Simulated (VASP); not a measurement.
Input of a VASP 6.6.1 run:

INCAR

```
PREC     = Accurate       # precision mode
ENCUT    = 600            # plane-wave cutoff, eV
EDIFF    = 1E-7           # SCF threshold, eV
ISMEAR   = 0              # smearing method
SIGMA    = 0.1            # smearing width, eV
LREAL    = F              # projectors in reciprocal space
LASPH    = T              # aspherical terms in the spheres
NELM     = 120            # most SCF steps
ALGO     = Normal         # electronic algorithm
ISIF     = 3              # what is computed and relaxed
LWAVE    = F              # write WAVECAR
LCHARG   = F              # write CHGCAR
GGA      = PE             # functional
IBRION   = 2              # ionic algorithm
NSW      = 80             # ionic steps
EDIFFG   = -0.01          # ionic threshold
PSTRESS  = 1300.0       
GGA_COMPAT= F            
NELMIN   = 4
```

Contents of KPOINTS:

```
Automatic mesh
0
Gamma
  14 14 14
```

POSCAR

```
SiC
1.0
   -1.7308102288      1.4103653533      1.3920354469
    1.7308102288     -1.4103653533      1.3920354469
    1.7308102288      1.4103653533     -1.3920354469
Si C
1 1
Selective dynamics
Direct
    0.0000000000      0.0000000000      0.0000000000  F F F
    0.8750000000      0.3750000000      0.5000000000  F F F
```

Potentials or basis: VASP PAW PBE potentials, release 64 (Si, C).

Launch:

```sh
$ cat potpaw_PBE.64/Si/POTCAR potpaw_PBE.64/C/POTCAR > POTCAR
$ mpirun -np 1 vasp_std > vasp.out
```

Question: Predict the relaxed volume.

Answer: 6.64 Å³/atom.

Question: Estimate the band gap on the k mesh.

Answer: Zero (bands 4 and 5 overlap by 1.43 eV).

Question: Predict the relaxed cell.

Answer: a = 2.623 Å, b = 2.623 Å, c = 2.623 Å, α = 95.25°, β = 116.40°, γ = 117.64°.

The path:
```csv
step,energy change (eV),largest force on free atoms (eV/Å),pressure (GPa),volume (Å³)
1,0.0000,0.0000,119.86,13.59
2,0.7129,0.0000,158.81,12.74
3,0.2697,0.0000,135.30,13.20
4,0.0385,0.0000,118.28,13.50
5,0.1763,0.0000,128.66,13.31
6,0.2151,0.0000,130.38,13.26
7,0.2116,0.0000,130.23,13.27
8,0.2018,0.0000,129.64,13.28
9,0.2057,0.0000,129.87,13.27
10,0.2110,0.0000,130.23,13.27
11,0.2081,0.0000,130.04,13.27
```

Caveat: the cell is relaxed towards a set pressure, so the run minimises the enthalpy, not the energy.

Cost: the PBE cell relaxation behind this (2 atoms in its input) needed 3.1 min (wall time) on one MPI rank of Intel Xeon 8259CL. The host was shared with other jobs, which can slow a run.
